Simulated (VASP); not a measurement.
# ZrAl2N3 (P3m1) in VASP: a series of runs

Runs on ZrAl2N3. Level: PBE. Tasks: single point.

Program: VASP 6.6.1. These are calculated values, not measurements. Logs are shortened: lines on timing, memory, paths and dates and some standing lists are left out, and cuts for length are marked.

### Step 1. The cell of the first run

Symmetry: P3m1, No. 156, trigonal system. Conventional cell: a = 3.255 Å, b = 3.255 Å, c = 8.069 Å, α = 90.00°, β = 90.00°, γ = 120.00°. Zr (site symmetry 3m) has 4 N at 2.10 to 2.19 Å within 2.8 Å. Within 2.6 Å of Al (site symmetry 3m) lie 4 N at 1.93 to 1.95 Å. Al (site symmetry 3m) has 4 N at 1.93 to 1.96 Å within 2.6 Å. N (site symmetry 3m) has 3 Al at 1.95 Å and 1 Zr at 2.19 Å within 2.6 Å. N (site symmetry 3m) has 1 Al at 1.93 Å and 3 Zr at 2.10 Å within 2.6 Å. N (site symmetry 3m) has 4 Al at 1.93 to 1.96 Å within 2.6 Å.

### Step 2. Single point, PBE

Input file INCAR:

```
SYSTEM = ZrAl2N3
PREC     = Accurate       ! precision mode
ENCUT    = 520            ! plane-wave cutoff, eV
EDIFF    = 1E-6           ! SCF threshold, eV
ISMEAR   = 0              ! smearing method
SIGMA    = 0.1            ! smearing width, eV
LREAL    = .False.        ! projectors in reciprocal space
LASPH    = .True.         ! aspherical terms in the spheres
NELM     = 60             ! most SCF steps
ALGO     = Normal         ! electronic algorithm
ISIF     = 2              ! what is computed and relaxed
LWAVE    = .False.        ! write WAVECAR
LCHARG   = .False.        ! write CHGCAR
GGA      = PE             ! functional
NBANDS   = 26             ! bands
```

Input file KPOINTS:

```
regular mesh
0
Gamma
  6 6 2
  0 0 0
```

Input file POSCAR:

```
ZrAl2N3
1.0
    3.2551487178     -0.0000000028      0.0000000000
   -1.6275743565      2.8190414841      0.0000000000
    0.0000000000      0.0000000000      8.0692830311
Zr Al N
1 2 3
Direct
    0.3333333333      0.6666666667      0.6725487166
    0.0000000000      0.0000000000      0.0095256678
    0.6666666667      0.3333333333      0.3182837256
    0.3333333333      0.6666666667      0.9433976497
    0.6666666667      0.3333333333      0.5574394296
    0.0000000000      0.0000000000      0.2488048107
```

Potentials or basis: VASP PAW PBE potentials, release 64 (Zr_sv, Al, N).

Launch:

```console
$ cat potpaw_PBE.64/Zr_sv/POTCAR potpaw_PBE.64/Al/POTCAR potpaw_PBE.64/N/POTCAR > POTCAR
$ mpirun -np 1 vasp_std > vasp.out
```

OUTCAR:

```text
SYSTEM = ZrAl2N3
   PREC = Accurate
   ENCUT = 520
   EDIFF = 1E-6
   ISMEAR = 0
   LREAL = .False.
   LASPH = .True.
   NELM = 60
   ISIF = 2
   GGA = PE

 ion  position               nearest neighbor table
   1  0.333  0.667  0.673-   5 2.10   5 2.10   5 2.10   4 2.19   2 3.31   2 3.31   2 3.31   3 3.42
                             3 3.42   3 3.42
   2  0.000  0.000  0.010-   6 1.93   4 1.95   4 1.95   4 1.95   3 3.12   3 3.12   3 3.12   1 3.31
                             1 3.31   1 3.31
   3  0.667  0.333  0.318-   5 1.93   6 1.96   6 1.96   6 1.96   2 3.12   2 3.12   2 3.12   1 3.42
                             1 3.42   1 3.42
   4  0.333  0.667  0.943-   2 1.95   2 1.95   2 1.95   1 2.19
   5  0.667  0.333  0.557-   3 1.93   1 2.10   1 2.10   1 2.10
   6  0.000  0.000  0.249-   2 1.93   3 1.96   3 1.96   3 1.96

  LATTYP: Found a hexagonal cell.
 ALAT       =     3.2551487178
 C/A-ratio  =     2.4789291460

  Lattice vectors:

 A1 = (   3.2551487178,  -0.0000000028,   0.0000000000)
 A2 = (  -1.6275743565,   2.8190414841,   0.0000000000)
 A3 = (   0.0000000000,   0.0000000000,   8.0692830311)

Analysis of symmetry for initial positions (statically):
=====================================================================
 Subroutine PRICEL returns:
 Original cell was already a primitive cell.

 Routine SETGRP: Setting up the symmetry group for a
 hexagonal supercell.

 Subroutine GETGRP returns: Found  6 space group operations
 (whereof  6 operations were pure point group operations)
 out of a pool of 24 trial point group operations.

The static configuration has the point symmetry C_3v.

Analysis of symmetry for dynamics (positions and initial velocities):
=====================================================================
 Subroutine PRICEL returns:
 Original cell was already a primitive cell.

 Routine SETGRP: Setting up the symmetry group for a
 hexagonal supercell.

 Subroutine GETGRP returns: Found  6 space group operations
 (whereof  6 operations were pure point group operations)
 out of a pool of 24 trial point group operations.

The dynamic configuration has the point symmetry C_3v.

 Subroutine INISYM returns: Found  6 space group operations
 (whereof  6 operations are pure point group operations),
 and found     1 'primitive' translations

----------------------------------------------------------------------------------------

                                     Primitive cell

  volume of cell :      74.0470

  direct lattice vectors                    reciprocal lattice vectors
     3.255148718 -0.000000003  0.000000000     0.307205626  0.177365251  0.000000000
    -1.627574357  2.819041484  0.000000000     0.000000000  0.354730502  0.000000000
     0.000000000  0.000000000  8.069283031     0.000000000  0.000000000  0.123926747

  length of vectors
     3.255148718  3.255148718  8.069283031     0.354730502  0.354730502  0.123926747

  position of ions in fractional coordinates (direct lattice)
     0.333333333  0.666666667  0.672548717
     0.000000000  0.000000000  0.009525668
     0.666666667  0.333333333  0.318283726
     0.333333333  0.666666667  0.943397650
     0.666666667  0.333333333  0.557439430
     0.000000000  0.000000000  0.248804811

  ion indices of the primitive-cell ions
   primitive index   ion index
                 1           1
                 2           2
                 3           3
                 4           4
                 5           5
                 6           6

----------------------------------------------------------------------------------------

 KPOINTS: regular mesh

Automatic generation of k-mesh.
 Grid dimensions read from file:
 generate k-points for:    6    6    2

 Generating k-lattice:

  Cartesian coordinates                     Fractional coordinates (reciprocal lattice)
     0.051200938  0.029560875  0.000000000     0.166666667 -0.000000000  0.000000000
     0.000000000  0.059121750  0.000000000     0.000000000  0.166666667  0.000000000
     0.000000000  0.000000000  0.061963374     0.000000000  0.000000000  0.500000000

  Length of vectors
     0.059121750  0.059121750  0.061963374

  Shift w.r.t. Gamma in fractional coordinates (k-lattice)
     0.000000000  0.000000000  0.000000000

 Subroutine IBZKPT returns following result:
 ===========================================

 Found     14 irreducible k-points:

 Following reciprocal coordinates:
            Coordinates               Weight
  0.000000  0.000000  0.000000      1.000000
  0.166667  0.000000  0.000000      6.000000
  0.333333  0.000000  0.000000      6.000000
  0.500000 -0.000000  0.000000      3.000000
  0.166667  0.166667  0.000000      6.000000
  0.333333  0.166667  0.000000     12.000000
  0.333333  0.333333  0.000000      2.000000
  0.000000  0.000000  0.500000      1.000000
  0.166667  0.000000  0.500000      6.000000
  0.333333  0.000000  0.500000      6.000000
  0.500000 -0.000000  0.500000      3.000000
  0.166667  0.166667  0.500000      6.000000
  0.333333  0.166667  0.500000     12.000000
  0.333333  0.333333  0.500000      2.000000
   k-points           NKPTS =     14   k-points in BZ     NKDIM =     14   number of bands    NBANDS=     26
   number of dos      NEDOS =    301   number of ions     NIONS =      6
   total plane-waves  NPLWV =  34560
   dimension x,y,z NGX =    24 NGY =   24 NGZ =   60
   dimension x,y,z NGXF=    48 NGYF=   48 NGZF=  120
   ions per type =               1   2   3
   NGX,Y,Z   is equivalent  to a cutoff of  12.26, 12.26, 12.36 a.u.
   NGXF,Y,Z  is equivalent  to a cutoff of  24.51, 24.51, 24.72 a.u.
 SYSTEM =  ZrAl2N3
   PREC   = accura    normal or accurate (medium, high low for compatibility)
   ISTART =      0    job   : 0-new  1-cont  2-samecut
   ICHARG =      2    charge: 1-file 2-atom 10-const
   ISPIN  =      1    spin polarized calculation?
   LNONCOLLINEAR =      F non collinear calculations
   LSORBIT =      F    spin-orbit coupling
   LASPH  =      T    aspherical Exc in radial PAW
   ENCUT  =  520.0 eV  38.22 Ry    6.18 a.u.   6.05  6.05 15.00*2*pi/ulx,y,z
   NELM   =     60;   NELMIN=  2; NELMDL= -5     # of ELM steps
   EDIFF  = 0.1E-05   stopping-criterion for ELM
   LREAL  =      F    real-space projection
[... 7 lines left out ...]
   TEBEG  =    0.0;   TEEND  =   0.0 temperature during run
   PSTRESS=    0.0 pullay stress
   NELECT =      33.0000    total number of electrons
   NUPDOWN=      -1.0000    fix difference up-down
   EMIN   =  10.00;   EMAX   =-10.00  energy-range for DOS
   EFERMI =   0.00;   METHOD = LEGACY
   ISMEAR =     0;   SIGMA  =   0.10  broadening in eV -4-tet -1-fermi 0-gaus
   EFERMI_NEDOS =   21; number of points for ismear=-14 and -15
   IALGO  =     38    algorithm
   IMIX   =      4    mixing-type and parameters
     AMIX     =   0.40;   BMIX     =  1.00
     AMIX_MAG =   1.60;   BMIX_MAG =  1.00
  volume/ion in A,a.u.               =      12.34        83.28
  Fermi-wavevector in a.u.,A,eV,Ry     =   1.250481  2.363066 21.275464  1.563702
  Thomas-Fermi vector in A             =   2.384473
   LORBIT       =      0    0 simple, 1 ext, 2 COOP (PROOUT), +10 PAW based schemes
   GGA     = PE    functional components
   LHFCALC =     F    Hartree Fock is set to
   AEXX    =    0.0000 exact exchange contribution
   IVDW    =     0    specifies the selected vdW correction
   LEPSILON=     F    determine dielectric tensor
   LRPA    =     F    only Hartree local field effects (RPA)
 non-spin polarized calculation
 Gauss-broadening in eV      SIGMA  =   0.10
  energy-cutoff  :      520.00
  volume of cell :       74.05
 maximum number of plane-waves:      2040
   NGX = 13   NGY = 13   NGZ = 31

 number of electron      33.0000003 magnetization

 Free energy of the ion-electron system (eV)
  ---------------------------------------------------
  ext. energy  EPLUGINS =         0.00000000
  ---------------------------------------------------
  free energy    TOTEN  =       -48.23474182 eV

  energy without entropy =      -48.22204805  energy(sigma->0) =      -48.22839494

 E-fermi :   8.4627     XC(G=0): -10.8818

 val. band max:        8.4164459023   @ k =   0.3333   0.1667   0.5000
 cond. band min:       8.5246509973   @ k =   0.3333   0.0000   0.5000
 fundamental gap:      0.1082050950
 Fermi energy:         8.4627181015

 k-point     1 :       0.0000    0.0000    0.0000
  band No.  band energies     occupation
      1     -40.7743      2.00000
      2     -19.1093      2.00000
      3     -18.5473      2.00000
      4     -18.5473      2.00000
      5      -8.2750      2.00000
      6      -7.0147      2.00000
[... 18 lines left out ...]
     25      15.7860      0.00000
     26      16.1949      0.00000

 k-point     2 :       0.1667    0.0000    0.0000
  band No.  band energies     occupation
      1     -40.7511      2.00000
      2     -19.0780      2.00000
      3     -18.7720      2.00000
      4     -18.5947      2.00000
      5      -7.9800      2.00000
      6      -6.8281      2.00000
[... 18 lines left out ...]
     25      15.2294      0.00000
     26      16.4274      0.00000

 k-point     3 :       0.3333    0.0000    0.0000
  band No.  band energies     occupation
      1     -40.7042      2.00000
      2     -19.2481      2.00000
      3     -18.9579      2.00000
      4     -18.6878      2.00000
      5      -7.2558      2.00000
      6      -6.4560      2.00000
[... 18 lines left out ...]
     25      15.4535      0.00000
     26      16.0770      0.00000

 k-point     4 :       0.5000   -0.0000    0.0000
  band No.  band energies     occupation
      1     -40.6806      2.00000
      2     -19.4452      2.00000
      3     -18.9256      2.00000
      4     -18.7336      2.00000
      5      -6.6863      2.00000
      6      -6.4274      2.00000
[... 18 lines left out ...]
     25      15.7357      0.00000
     26      16.1926      0.00000

 k-point     5 :       0.1667    0.1667    0.0000
  band No.  band energies     occupation
      1     -40.7160      2.00000
      2     -19.1243      2.00000
      3     -18.9559      2.00000
      4     -18.7087      2.00000
      5      -7.4664      2.00000
      6      -6.5333      2.00000
[... 18 lines left out ...]
     25      15.3919      0.00000
     26      15.9654      0.00000

 k-point     6 :       0.3333    0.1667    0.0000
  band No.  band energies     occupation
      1     -40.6806      2.00000
      2     -19.3444      2.00000
      3     -18.9256      2.00000
      4     -18.8482      2.00000
      5      -6.7616      2.00000
      6      -6.2977      2.00000
[... 137 lines left out ...]
 k-point    11 :       0.5000   -0.0000    0.5000
  band No.  band energies     occupation
      1     -40.6806      2.00000
      2     -19.4452      2.00000
      3     -18.9256      2.00000
      4     -18.7336      2.00000
      5      -6.7244      2.00000
      6      -6.2654      2.00000
[... 18 lines left out ...]
     25      15.0724      0.00000
     26      16.4679      0.00000

 k-point    12 :       0.1667    0.1667    0.5000
  band No.  band energies     occupation
      1     -40.7160      2.00000
      2     -19.1244      2.00000
      3     -18.9559      2.00000
      4     -18.7087      2.00000
      5      -7.3666      2.00000
      6      -6.8133      2.00000
[... 18 lines left out ...]
     25      15.2274      0.00000
     26      15.8812      0.00000

 k-point    13 :       0.3333    0.1667    0.5000
  band No.  band energies     occupation
      1     -40.6806      2.00000
      2     -19.3444      2.00000
      3     -18.9256      2.00000
      4     -18.8482      2.00000
      5      -6.7326      2.00000
      6      -6.3657      2.00000
[... 18 lines left out ...]
     25      15.5914      0.00000
     26      16.5244      0.00000

 k-point    14 :       0.3333    0.3333    0.5000
  band No.  band energies     occupation
      1     -40.6688      2.00000
      2     -19.2750      2.00000
      3     -19.0569      2.00000
      4     -18.9049      2.00000
      5      -6.4163      2.00000
      6      -6.1913      2.00000
[... 18 lines left out ...]
     25      16.3963      0.00000
     26      16.5526      0.00000

------------------------ aborting loop because EDIFF is reached ----------------------------------------

  FORCE on cell =-STRESS in cart. coord.  units (eV):
  Direction    XX          YY          ZZ          XY          YZ          ZX
  --------------------------------------------------------------------------------------
  -------------------------------------------------------------------------------------
  Total       -0.1390855     -0.1390855     -0.1004137      0.0000000     -0.0000000      0.0000000
  in kB       -3.0094357     -3.0094357     -2.1726821      0.0000000     -0.0000000      0.0000000
  external PRESSURE =      -2.7305178 kB  Pullay stress =       0.0000000 kB

 VOLUME and BASIS-vectors are now :
 -----------------------------------------------------------------------------
  energy-cutoff  :      520.00
  volume of cell :       74.05
      direct lattice vectors                 reciprocal lattice vectors
     3.255148718 -0.000000003  0.000000000     0.307205626  0.177365251  0.000000000
    -1.627574357  2.819041484  0.000000000     0.000000000  0.354730502  0.000000000
     0.000000000  0.000000000  8.069283031     0.000000000  0.000000000  0.123926747

 POSITION                                       TOTAL-FORCE (eV/Angst)
 -----------------------------------------------------------------------------------
      0.00000      1.87936      5.42699        -0.000000      0.000000      0.012881
      0.00000      0.00000      0.07687         0.000000      0.000000      0.001030
      1.62757      0.93968      2.56832        -0.000000      0.000000      0.000660
      0.00000      1.87936      7.61254        -0.000000     -0.000000      0.017871
      1.62757      0.93968      4.49814         0.000000     -0.000000     -0.033600
      0.00000      0.00000      2.00768         0.000000     -0.000000      0.001158
 -----------------------------------------------------------------------------------
    total drift:                                0.000000      0.000000      0.000640

  FREE ENERGIE OF THE ION-ELECTRON SYSTEM (eV)
  ---------------------------------------------------
  free  energy   TOTEN  =       -48.2347418194 eV

  energy  without entropy=      -48.2220480549  energy(sigma->0) =      -48.22839494
```

It took 35 s on 1 thread of Intel Xeon 8259CL, shared host; peak memory 0.18 GiB.

Results:

```yaml
Free_energy: -48.2347 eV
Pressure: -0.3 GPa
Largest_force: 0.034 eV/Å
Band_gap_on_the_k_mesh: zero (an odd number of electrons rules out a gap without spin polarisation)
```

Forces in eV/Å, atoms in the order of the input:
```
Zr   0.000  0.000  0.013
Al   0.000  0.000  0.001
Al   0.000  0.000  0.001
N    0.000  0.000  0.018
N    0.000  0.000 -0.034
N    0.000  0.000  0.001
```

Caveat: the k points lie up to 0.39 Å⁻¹ apart, too coarse for converged energies and pressures of a metal; an odd number of electrons without spin polarisation forces a metal; a magnetic or distorted state may lie lower.

### Step 3. Single point, PBE

This run uses another cell than the first one, of 13.17 Å³/atom.

Input file INCAR:

```
SYSTEM = ZrAl2N3
PREC = Accurate ; ENCUT = 520
EDIFF = 1E-7 ; ISMEAR = 0
SIGMA = 0.1 ; LREAL = .FALSE.
LASPH = .TRUE. ; NELM = 80
ALGO = Normal ; ISIF = 2
LWAVE = .FALSE. ; LCHARG = .FALSE.
GGA = PE ; NBANDS = 26
```

Input file KPOINTS:

```
regular mesh
0
G
  6 6 2
  0 0 0
```

Input file POSCAR:

```
ZrAl2N3
1.0
    3.3395406100      0.0000000000      0.0000000000
   -1.6697703000      2.8921270000      0.0000000000
    0.0000000000      0.0000000000      8.1801704600
Zr Al N
1 2 3
Direct
    0.3333333300      0.6666666700      0.6666666700
    0.0000000000      0.0000000000      0.0000000000
    0.6666666700      0.3333333300      0.3333333300
    0.3333333300      0.6666666700      0.9166666700
    0.6666666700      0.3333333300      0.5833333300
    0.0000000000      0.0000000000      0.2500000000
```

Potentials or basis: VASP PAW PBE potentials, release 64 (Zr_sv, Al, N).

Launch:

```console
$ cat potpaw_PBE.64/Zr_sv/POTCAR potpaw_PBE.64/Al/POTCAR potpaw_PBE.64/N/POTCAR > POTCAR
$ mpirun -np 1 vasp_std > vasp.out
```

Run time: 55 s. Hardware: 1 thread of Intel Xeon 8259CL, shared host; peak memory 0.22 GiB.

Results (log left out):

* Free energy: -47.4171 eV
* Pressure: -5.1 GPa
* Largest force: 3.082 eV/Å
* Band gap on the k mesh: zero (an odd number of electrons rules out a gap without spin polarisation)

Forces in eV/Å, atoms in the order of the input:
```
Zr   0.000  0.000  0.177
Al   0.000  0.000  0.153
Al   0.000  0.000 -0.731
N    0.000  0.000  3.082
N    0.000  0.000 -2.861
N    0.000  0.000  0.180
```

Stress tensor (GPa, compression positive):
```
-5.02  0.00  0.00
 0.00 -5.02  0.00
 0.00  0.00 -5.38
```

Levels at points of the mesh, in eV from the Fermi level:
| k point | band 12 | band 13 | band 14 | band 15 | band 16 | band 17 | band 18 | band 19 | band 20 | band 21 |
| --- | --- | --- | --- | --- | --- | --- | --- | --- | --- | --- |
| (0.00, 0.00, 0.00) | -4.00 | -3.73 | -3.73 | -3.26 | -3.26 | -0.76 | 1.43 | 1.99 | 1.99 | 3.04 |
| (0.50, 0.00, 0.00) | -4.89 | -4.41 | -4.34 | -3.89 | -3.61 | -0.50 | 1.52 | 1.80 | 2.41 | 2.96 |
| (0.00, 0.00, 0.50) | -3.96 | -3.75 | -3.75 | -3.23 | -3.23 | 0.22 | 0.51 | 1.99 | 1.99 | 3.32 |
| (0.50, 0.00, 0.50) | -4.79 | -4.56 | -4.04 | -4.01 | -3.91 | 0.02 | 0.52 | 1.66 | 2.82 | 2.90 |

Caveat: the k points lie up to 0.38 Å⁻¹ apart, too coarse for converged energies and pressures of a metal; an odd number of electrons without spin polarisation forces a metal; a magnetic or distorted state may lie lower.

The gap in the log of VASP goes by the Fermi energy; the results here count the filled bands.